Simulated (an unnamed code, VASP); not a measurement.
Two plane-wave programs on Rh

INCAR

```
PREC = Accurate
ENCUT = 520
EDIFF = 1E-6
ISMEAR = 0
SIGMA = 0.15
LREAL = F
LASPH = T
NELM = 80
ALGO = Fast
ISIF = 2
LWAVE = F
LCHARG = F
GGA = PS
NBANDS = 54
```

Contents of KPOINTS:

```
regular mesh
0
Gamma
  20 20 4
```

Contents of POSCAR:

```
Rh
1.0
    1.9015500000     -1.9015500000      0.0000000000
    1.9015500000      0.0000000000     -1.9015500000
    7.6062000000      7.6062000000      7.6062000000
Rh
6
Direct
    0.6666666667      0.6666666667      0.1666666667
    0.0000000000      0.0000000000      0.0000000000
    0.3333333333      0.3333333333      0.3333333333
    0.6666666667      0.6666666667      0.6666666667
    0.0000000000      0.0000000000      0.5000000000
    0.3333333333      0.3333333333      0.8333333333
```

Input for the unnamed code:

```yaml
crystal:
  lattice:
    - [1.90155, -1.90155, 0.0]
    - [1.90155, 0.0, -1.90155]
    - [7.6062, 7.6062, 7.6062]
  atoms:
    - { symbol: Rh, position: [0.6666666667, 0.6666666667, 0.1666666667] }
    - { symbol: Rh, position: [0.0, 0.0, 0.0] }
    - { symbol: Rh, position: [0.3333333333, 0.3333333333, 0.3333333333] }
    - { symbol: Rh, position: [0.6666666667, 0.6666666667, 0.6666666667] }
    - { symbol: Rh, position: [0.0, 0.0, 0.5] }
    - { symbol: Rh, position: [0.3333333333, 0.3333333333, 0.8333333333] }
basis:
  ecutwfc: 420
kpoints:
  mp_grid: { grid: [20, 20, 4] }
hamiltonian:
  xc: pbesol
scf:
  occupations: { method: gaussian, width: 0.15 }
output:
  forces: true
  stress: true
  eigenvalues: true
  write_density: true
  write_potential: true
  elf: true
  volumetric_format: npy
```

Alike in both runs: task single point; functional PBEsol; k mesh 20 × 20 × 4; occupations gaussian, width 0.15 eV; no spin polarisation.

```csv
,VASP,unnamed code
version,VASP 6.6.1,unnamed code
potentials or method,"VASP PAW PBE potentials, release 64 (Rh_pv)","scalar-relativistic, plane waves, PAW"
plane-wave cutoff (eV),520,420
valence electrons in the cell,90,102
```

|  | VASP | unnamed code | unnamed code less VASP |
| --- | --- | --- | --- |
| gap on the k mesh at the Fermi level (eV) | none | none | - |
| pressure (GPa) | -5.1 | -5.1 | 0.00 |

VASP's potentials were made for PBE, not for PBEsol. A gap of «none» marks a metal or a gap that the smearing closes. VASP's potentials hold 90 valence electrons a cell and the unnamed code's 102, so a difference there can come from the potentials and not from the codes.

How long it took:

|  | unnamed code | VASP |
| --- | --- | --- |
| wall time | 24 s | not given |
| run on | 2 threads | 1 core |
| processor | Arm Neoverse V2 | Intel Xeon Platinum 8375C (Ice Lake) |
| launch command | `dft run input.yaml --threads 2 --pin off --max-ram 5120MiB --backend cpu --events-out ev --progress --plain --runs-dir out` | `mpirun -np 1 vasp_std > vasp.out` |

Each run was timed once on a host shared with other jobs, which can slow it. A time includes anything else that the run computed. The unnamed code was a development build. These times show the scale of the cost.
